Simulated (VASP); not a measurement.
Here is a VASP 6.6.1 calculation.

Contents of INCAR:

```
PREC = Accurate ; ENCUT = 500
EDIFF = 1E-6 ; ISMEAR = 0
SIGMA = 0.2 ; LREAL = False
LASPH = True ; NELM = 120
ALGO = Normal ; ISIF = 2
LWAVE = False ; LCHARG = False
GGA = PE ; NBANDS = 32
GGA_COMPAT = False
```

KPOINTS

```
regular mesh
0
Gamma
  4 4 4
```

The input POSCAR:

```
Cd3Te2
1.0
   -2.9131563259      2.9131563259      4.4538591640
    2.9131563259     -2.9131563259      4.4538591640
    2.9131563259      2.9131563259     -4.4538591640
Cd Te
3 2
Direct
    0.5000000000      0.0000000000      0.5000000000
    0.0000000000      0.5000000000      0.5000000000
    0.0000000000      0.0000000000      0.0000000000
    0.6847747900      0.6847747900      0.0000000000
    0.3152252100      0.3152252100      0.0000000000
```

Potentials or basis: VASP PAW PBE potentials, release 64 (Cd, Te).

Launch:

```bash
$ cat potpaw_PBE.64/Cd/POTCAR potpaw_PBE.64/Te/POTCAR > POTCAR
$ mpirun -np 1 vasp_std > vasp.out
```

**Question.** Predict the band gap on the k mesh.

**Answer.** Zero (bands 24 and 25 overlap by 1.27 eV).

**Question.** Predict the pressure.

**Answer.** 0.0 GPa.

**Question.** Predict the largest force.

**Answer.** 0.029 eV/Å.

Stress tensor (GPa, compression positive):
```
 0.03  0.00  0.00
 0.00  0.03  0.00
 0.00  0.00 -0.16
```

Caveat: spin-orbit coupling is left out, which moves the levels of the heavy elements.

Time and hardware: the PBE single point behind this (5 atoms in its input) took 54 s of wall time on one MPI rank of Intel Xeon 8481C. The host was shared with other jobs, which can slow a run.
